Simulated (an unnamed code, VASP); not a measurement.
# Al3B2As: VASP beside the unnamed code

Contents of INCAR:

```
SYSTEM = Al3B2As
PREC     = Accurate       ! precision mode
ENCUT    = 600            ! plane-wave cutoff, eV
EDIFF    = 1E-6           ! SCF threshold, eV
ISMEAR   = 0              ! smearing method
SIGMA    = 0.1            ! smearing width, eV
LREAL    = .False.        ! projectors in reciprocal space
LASPH    = .True.         ! aspherical terms in the spheres
NELM     = 100            ! most SCF steps
ALGO     = Normal         ! electronic algorithm
ISIF     = 3              ! what is computed and relaxed
LWAVE    = .False.        ! write WAVECAR
LCHARG   = .False.        ! write CHGCAR
GGA      = PE             ! functional
IBRION   = 2              ! ionic algorithm
NSW      = 90             ! ionic steps
EDIFFG   = -0.04          ! ionic threshold
```

The input KPOINTS:

```
Automatic mesh
0
Gamma
  6 6 2
  0 0 0
```

File POSCAR:

```
Al3B2As
1.0
    3.1025026300      0.0000000000      0.0000000000
    0.0000000000      3.1025026300      0.0000000000
    0.0000000000      0.0000000000     10.8304275200
Al B As
3 2 1
Direct
    0.0000000000      0.0000000000      0.6514509300
    0.0000000000      0.0000000000      0.3293667700
    0.5000000000      0.5000000000      0.8522117700
    0.0000000000      0.0000000000      0.0241090300
    0.5000000000      0.5000000000      0.4912769800
    0.5000000000      0.5000000000      0.1515834800
```

Input for the unnamed code:

```yaml
crystal:
  lattice:
    - [3.10250263, 0.0, 0.0]
    - [0.0, 3.10250263, 0.0]
    - [0.0, 0.0, 10.83042752]
  atoms:
    - { symbol: Al, position: [0.0, 0.0, 0.65145093] }
    - { symbol: Al, position: [0.0, 0.0, 0.32936677] }
    - { symbol: Al, position: [0.5, 0.5, 0.85221177] }
    - { symbol: B, position: [0.0, 0.0, 0.02410903] }
    - { symbol: B, position: [0.5, 0.5, 0.49127698] }
    - { symbol: As, position: [0.5, 0.5, 0.15158348] }
basis:
  ecutwfc: 420
kpoints:
  mp_grid: { grid: [6, 6, 2] }
hamiltonian:
  xc: pbe
scf:
  occupations: { method: gaussian, width: 0.1 }
  lower_state_search: "off"
output:
  forces: true
  stress: true
  eigenvalues: true
relax:
  adjacent_minimum: "off"
  f_tol: 0.04
  max_steps: 70
  cell: { stress_tol: 0.4 }
```

Change from the starting cell: species swapped into the Zr3TiCu2 type (P4mm, No. 99).

Alike in both runs: task relaxation of cell and atoms; functional PBE; k mesh 6 × 6 × 2; occupations gaussian, width 0.1 eV; no spin polarisation.

|  | VASP | unnamed code |
| --- | --- | --- |
| version | VASP 6.6.1 | unnamed code |
| potentials or method | VASP PAW PBE potentials, release 64 (Al, B, As) | scalar-relativistic, plane waves, PAW |
| plane-wave cutoff (eV) | 600 | 420 |
| valence electrons in the cell | 20 | 30 |

VASP gave:

```
gap on the k mesh at the Fermi level, each at its own relaxed structure (eV)  : none
relaxed volume (Å³/atom)                                                      : 13.20
relaxed length of the cell vector where the two differ most in proportion (Å) : 9.874
```

Which values does the unnamed code return?

gap on the k mesh at the Fermi level, each at its own relaxed structure (eV): none; relaxed volume (Å³/atom): 13.18; relaxed length of the cell vector where the two differ most in proportion (Å): 9.860.

A gap of «none» marks a metal or a gap that the smearing closes. VASP's potentials hold 20 valence electrons a cell and the unnamed code's 30, so a difference there can come from the potentials and not from the codes.

Noted on VASP's run: the volume moved by over 15 %; too few bands were computed for a metal, which touches its energy and stress.

Run times:

- unnamed code: 41 s of wall time on 1 thread of an Arm Neoverse V1, started by `dft run input.yaml --threads 1 --pin off --max-ram 2560MiB --backend cpu --events-out ev --progress --plain --runs-dir out`.

Each run was timed once on a shared host, so it is rough. The unnamed code's time covers its whole relaxation, of 7 steps. The unnamed code was a development build. These times show the scale of the cost.
